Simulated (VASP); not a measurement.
# P (Cmce) in VASP: electric field gradients with PBEsol

Aim: the electric field gradients of P with PBEsol.

Everything below comes from runs of VASP 6.6.1. Logs are shortened: lines on timing, memory, paths and dates and some standing lists are left out, and cuts for length are marked.

## 1. The cell of the first run

Symmetry: Cmce, No. 64, orthorhombic system. The conventional cell has a = 3.316 Å, b = 10.484 Å, c = 4.379 Å, α = 90.00°, β = 90.00°, γ = 90.00°. P (site symmetry m) has 3 P at 2.22 to 2.24 Å within 2.9 Å.

## 2. Electric field gradients, PBEsol

The input, INCAR:

```
SYSTEM = P
  ALGO = Normal
  EDIFF = 1E-8
  ENCUT = 520
  GGA = PS
  ISIF = 2
  ISMEAR = -1
  LASPH = .TRUE.
  LCHARG = .FALSE.
  LEFG = .TRUE.
  LREAL = .FALSE.
  LWAVE = .FALSE.
  NBANDS = 30
  NELM = 80
  PREC = Accurate
  SIGMA = 0.05
```

The input, KPOINTS:

```
k-points
0
G
  5 10 8
  0 0 0
```

The input, POSCAR:

```
P
1.0
    3.3164000000    -10.4840000000      0.0000000000
    1.6582000000      5.2420000000      0.0000000000
    0.0000000000      0.0000000000      4.3793000000
P
8
Direct
    0.4491900000      0.1016200000      0.0806800000
    0.9491900000      0.1016200000      0.0806800000
    0.3008100000      0.3983800000      0.5806800000
    0.8008100000      0.3983800000      0.5806800000
    0.0508100000      0.8983800000      0.9193200000
    0.5508100000      0.8983800000      0.9193200000
    0.1991900000      0.6016200000      0.4193200000
    0.6991900000      0.6016200000      0.4193200000
```

Potentials or basis: VASP PAW PBE potentials, release 64 (P).

Command:

```sh
cat potpaw_PBE.64/P/POTCAR > POTCAR
mpirun -np 1 vasp_std > vasp.out
```

OUTCAR:

```text
SYSTEM = P
   EDIFF = 1E-8
   ENCUT = 520
   GGA = PS
   ISIF = 2
   ISMEAR = -1
   LASPH = .TRUE.
   LREAL = .FALSE.
   NELM = 80
   PREC = Accurate

 ion  position               nearest neighbor table
   1  0.449  0.102  0.081-   8 2.22   7 2.22   6 2.24
   2  0.949  0.102  0.081-   7 2.22   8 2.22   5 2.24
   3  0.301  0.398  0.581-   6 2.22   5 2.22   7 2.24
   4  0.801  0.398  0.581-   5 2.22   6 2.22   8 2.24
   5  0.051  0.898  0.919-   3 2.22   4 2.22   2 2.24
   6  0.551  0.898  0.919-   4 2.22   3 2.22   1 2.24
   7  0.199  0.602  0.419-   1 2.22   2 2.22   3 2.24
   8  0.699  0.602  0.419-   2 2.22   1 2.22   4 2.24

  Warning from LATTYP: Monoclinic adjustment (A1->A3, A2->A1, A3->A2)!
  Warning from LATTYP: Got some problem with cell dimensions!
  Tried to take original basis but could not verify dimensions!
  LATTYP: Found a simple monoclinic cell.
 ALAT       =     5.4980170280
 B/A-ratio  =     0.7965235425
 C/A-ratio  =     1.2063985918
 COS(beta)  =    -0.3015996479

  Lattice vectors:

 A1 = (   1.6582000000,   5.2420000000,   0.0000000000)
 A2 = (   0.0000000000,   0.0000000000,  -4.3793000000)
 A3 = (  -6.6328000000,  -0.0000000000,   0.0000000000)

Analysis of symmetry for initial positions (statically):
=====================================================================
 Subroutine PRICEL returns following result:

  LATTYP: Found a base centered orthorhombic cell.
 ALAT       =     3.3164000000
 B/A-ratio  =     3.1612591967
 C/A-ratio  =     1.3204981305

  Lattice vectors:

 A1 = (   1.6582000000,  -5.2420000000,   0.0000000000)
 A2 = (   1.6582000000,   5.2420000000,   0.0000000000)
 A3 = (   0.0000000000,   0.0000000000,   4.3793000000)

   2 primitive cells build up your supercell.

 Routine SETGRP: Setting up the symmetry group for a
 simple monoclinic supercell.

 Subroutine GETGRP returns: Found  4 space group operations
 (whereof  2 operations were pure point group operations)
 out of a pool of  4 trial point group operations.

The static configuration has the point symmetry S_2 .
 The point group associated with its full space group is C_2h.

[... 993 lines left out ...]
     30       9.8476      0.00000

 [... further k-points ...]

------------------------ aborting loop because EDIFF is reached ----------------------------------------

  FORCE on cell =-STRESS in cart. coord.  units (eV):
  Direction    XX          YY          ZZ          XY          YZ          ZX
  --------------------------------------------------------------------------------------
  -------------------------------------------------------------------------------------
  Total       -1.6026103     -0.1398869     -1.0593369     -0.0000000      0.0000000      0.0000000
  in kB      -16.8631967     -1.4719359    -11.1466935     -0.0000004      0.0000000      0.0000000
  external PRESSURE =      -9.8272754 kB  Pullay stress =       0.0000000 kB

 VOLUME and BASIS-vectors are now :
 -----------------------------------------------------------------------------
  energy-cutoff  :      520.00
  volume of cell :      152.26
      direct lattice vectors                 reciprocal lattice vectors
     3.316400000-10.484000000  0.000000000     0.150765891 -0.047691721  0.000000000
     1.658200000  5.242000000  0.000000000     0.301531781  0.095383441  0.000000000
     0.000000000  0.000000000  4.379300000     0.000000000  0.000000000  0.228346996

 POSITION                                       TOTAL-FORCE (eV/Angst)
 -----------------------------------------------------------------------------------
      1.65820     -4.17662      0.35332        -0.000000      0.058791     -0.038485
      3.31640     -9.41862      0.35332        -0.000000      0.058791     -0.038485
      1.65820     -1.06538      2.54297         0.000000     -0.058791     -0.038485
      3.31640     -6.30738      2.54297         0.000000     -0.058791     -0.038485
      1.65820      4.17662      4.02598         0.000000     -0.058791      0.038485
      3.31640     -1.06538      4.02598         0.000000     -0.058791      0.038485
      1.65820      1.06538      1.83633        -0.000000      0.058791      0.038485
      3.31640     -4.17662      1.83633        -0.000000      0.058791      0.038485
 -----------------------------------------------------------------------------------
    total drift:                                0.000000      0.000000     -0.000000

  FREE ENERGIE OF THE ION-ELECTRON SYSTEM (eV)
  ---------------------------------------------------
  free  energy   TOTEN  =       -46.0661568843 eV

  energy  without entropy=      -46.0629000141  energy(sigma->0) =      -46.06452845

 Electric field gradients (V/A^2)
---------------------------------------------------------------------
 ion       V_xx      V_yy      V_zz      V_xy      V_xz      V_yz
---------------------------------------------------------------------
   1      33.248   -29.000    -4.248    -0.000    -0.000    51.905
   2      33.248   -29.000    -4.248    -0.000    -0.000    51.905
   3      33.248   -29.000    -4.248    -0.000     0.000   -51.905
   4      33.248   -29.000    -4.248    -0.000     0.000   -51.905
   5      33.248   -29.000    -4.248    -0.000    -0.000    51.905
   6      33.248   -29.000    -4.248    -0.000    -0.000    51.905
   7      33.248   -29.000    -4.248    -0.000     0.000   -51.905
   8      33.248   -29.000    -4.248    -0.000     0.000   -51.905
---------------------------------------------------------------------

 Electric field gradients after diagonalization (V/A^2)
 (convention: |V_zz| > |V_xx| > |V_yy|)
----------------------------------------------------------------------
 ion       V_xx      V_yy      V_zz     asymmetry (V_yy - V_xx)/ V_zz
----------------------------------------------------------------------
   1      36.736    33.248   -69.984       0.050
   2      36.736    33.248   -69.984       0.050
   3      36.736    33.248   -69.984       0.050
   4      36.736    33.248   -69.984       0.050
   5      36.736    33.248   -69.984       0.050
   6      36.736    33.248   -69.984       0.050
   7      36.736    33.248   -69.984       0.050
   8      36.736    33.248   -69.984       0.050
----------------------------------------------------------------------

           NMR quadrupolar parameters

 Cq : quadrupolar parameter    Cq=e*Q*V_zz/h
 eta: asymmetry parameters     (V_yy - V_xx)/ V_zz
 Q  : nuclear electric quadrupole moment in mb (millibarn)
----------------------------------------------------------------------
 ion       Cq(MHz)       eta       Q (mb)
----------------------------------------------------------------------
   1      -0.169       0.050       1.000
   2      -0.169       0.050       1.000
   3      -0.169       0.050       1.000
   4      -0.169       0.050       1.000
   5      -0.169       0.050       1.000
   6      -0.169       0.050       1.000
   7      -0.169       0.050       1.000
   8      -0.169       0.050       1.000
----------------------------------------------------------------------
```

OSZICAR:

```text
N       E                     dE             d eps       ncg     rms          rms(c)
DAV:   1     0.134907701449E+03    0.13491E+03   -0.16610E+04  7800   0.114E+03
DAV:   2    -0.356959885472E+02   -0.17060E+03   -0.16397E+03  9792   0.181E+02
DAV:   3    -0.462508989441E+02   -0.10555E+02   -0.10404E+02  9952   0.448E+01
DAV:   4    -0.464406841977E+02   -0.18979E+00   -0.18896E+00 10306   0.694E+00
DAV:   5    -0.464440219246E+02   -0.33377E-02   -0.33366E-02 10018   0.913E-01    0.141E+01
DAV:   6    -0.461823451741E+02    0.26168E+00   -0.12422E-01  9362   0.150E+00    0.832E+00
DAV:   7    -0.460666051618E+02    0.11574E+00   -0.22692E-01  9480   0.202E+00    0.320E-01
DAV:   8    -0.460660929937E+02    0.51217E-03   -0.25304E-02  9174   0.716E-01    0.239E-01
DAV:   9    -0.460662018288E+02   -0.10884E-03   -0.71743E-04 10246   0.136E-01    0.119E-01
DAV:  10    -0.460661543975E+02    0.47431E-04   -0.29060E-04  9472   0.719E-02    0.387E-02
DAV:  11    -0.460661569705E+02   -0.25729E-05   -0.33447E-05  9530   0.291E-02    0.289E-02
DAV:  12    -0.460661568782E+02    0.92240E-07   -0.98373E-07 10634   0.467E-03    0.234E-02
DAV:  13    -0.460661569087E+02   -0.30508E-07   -0.69234E-07  9226   0.382E-03    0.969E-03
DAV:  14    -0.460661568206E+02    0.88081E-07   -0.28312E-07 10018   0.231E-03    0.196E-03
DAV:  15    -0.460661568463E+02   -0.25660E-07   -0.19770E-08  6792   0.667E-04    0.149E-03
DAV:  16    -0.460661568928E+02   -0.46468E-07   -0.15748E-08  6122   0.505E-04    0.288E-04
DAV:  17    -0.460661568843E+02    0.85029E-08   -0.29046E-09  5304   0.274E-04
   1 F= -.46066157E+02 E0= -.46064528E+02  d E =-.325687E-02
```

It took 20 min on 1 thread of Oxide Virtual Turin-like, shared host; peak memory 0.56 GiB.

Results:

* Free energy: -46.0662 eV
* Pressure: -1.0 GPa
* Largest force: 0.070 eV/Å
* Band gap on the k mesh: zero (bands 20 and 21 overlap by 0.06 eV)
* Largest electric field gradient by atom: P -70.0 V/Å²

Forces in eV/Å, atoms in the order of the input:
```
P    0.000  0.059 -0.038
P    0.000  0.059 -0.038
P    0.000 -0.059 -0.038
P    0.000 -0.059 -0.038
P    0.000 -0.059  0.038
P    0.000 -0.059  0.038
P    0.000  0.059  0.038
P    0.000  0.059  0.038
```

Electric field gradients, principal values (V/Å²):
```tsv
atom	least	middle	greatest (by size)
1 P	33.248	36.736	-69.984
2 P	33.248	36.736	-69.984
3 P	33.248	36.736	-69.984
4 P	33.248	36.736	-69.984
5 P	33.248	36.736	-69.984
6 P	33.248	36.736	-69.984
7 P	33.248	36.736	-69.984
8 P	33.248	36.736	-69.984
```

Caveat: without QUAD_EFG the Cq values of the log hold for a quadrupole moment of 1 mb, not for the nuclei; the PAW data sets were made with another functional, which shifts forces and pressure a little.
